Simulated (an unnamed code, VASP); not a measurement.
Two plane-wave programs on ZrC

The input INCAR:

```
SYSTEM = ZrC
PREC = Accurate
ENCUT = 600
EDIFF = 1E-7
ISMEAR = 0
SIGMA = 0.1
LREAL = .False.
LASPH = .True.
NELM = 60
ALGO = Normal
ISIF = 3
LWAVE = .False.
LCHARG = .False.
GGA = PS
IBRION = 2
NSW = 80
EDIFFG = -0.01
```

KPOINTS

```
Automatic mesh
0
Gamma
  12 12 8
  0 0 0
```

POSCAR

```
ZrC
1.0
    3.3374176340      0.0000000000      0.0000000000
   -1.6687088170      2.8902884541      0.0000000000
    0.0000000000      0.0000000000      5.2761098835
Zr C
2 2
Direct
    0.6666666667      0.3333333333      0.7500000000
    0.3333333333      0.6666666667      0.2500000000
    0.0000000000      0.0000000000      0.0000000000
    0.0000000000      0.0000000000      0.5000000000
```

Input for the unnamed code:

```yaml
crystal:
  lattice:
    - [3.337417634, 0.0, 0.0]
    - [-1.668708817, 2.8902884541, 0.0]
    - [0.0, 0.0, 5.2761098835]
  atoms:
    - { symbol: Zr, position: [0.6666666667, 0.3333333333, 0.75] }
    - { symbol: Zr, position: [0.3333333333, 0.6666666667, 0.25] }
    - { symbol: C, position: [0.0, 0.0, 0.0] }
    - { symbol: C, position: [0.0, 0.0, 0.5] }
basis:
  ecutwfc: 420
kpoints:
  mp_grid: { grid: [12, 12, 8] }
hamiltonian:
  xc: pbesol
scf:
  occupations: { method: gaussian, width: 0.1 }
output:
  forces: true
  stress: true
  eigenvalues: true
  write_density: true
  write_potential: true
  elf: true
  volumetric_format: npy
relax:
  adjacent_minimum: "off"
  f_tol: 0.01
  max_steps: 60
  cell: { stress_tol: 0.1 }
```

Alike in both runs: task relaxation of cell and atoms; functional PBEsol; k mesh 12 × 12 × 8; occupations gaussian, width 0.1 eV; no spin polarisation.

|  | VASP | unnamed code |
| --- | --- | --- |
| version | VASP 6.6.1 | unnamed code |
| potentials or method | VASP PAW PBE potentials, release 64 (Zr_sv, C), cutoff 600 eV | scalar-relativistic, plane waves, PAW |
| valence electrons in the cell | 32 | 32 |

|  | VASP | unnamed code | unnamed code less VASP |
| --- | --- | --- | --- |
| gap on the k mesh at the Fermi level, each at its own relaxed structure (eV) | none | none | - |
| relaxed volume (Å³/atom) | 12.72 | 12.70 | -0.017 |
| relaxed cell length with the largest relative difference (Å) | 3.354 | 3.352 | -0.0017 |

VASP's potentials were made for PBE, not for PBEsol. A gap of «none» marks a metal or a gap that the smearing closes.

Cost of the runs:

|  | unnamed code | VASP |
| --- | --- | --- |
| wall time | 32 s | not given |
| run on | 1 thread | 1 core |
| processor | AMD EPYC 7R43 (Zen 3) | Intel Xeon 6975P-C |
| launch command | `dft run input.yaml --threads 1 --pin off --max-ram 2560MiB --backend cpu --events-out ev --progress --plain --runs-dir out` | `mpirun -np 1 vasp_std > vasp.out` |

Each time is that of a single run on a host shared with other jobs, which can slow it. The unnamed code's time covers its whole relaxation, of 5 steps. The unnamed code was a development build. These times show the scale of the cost.
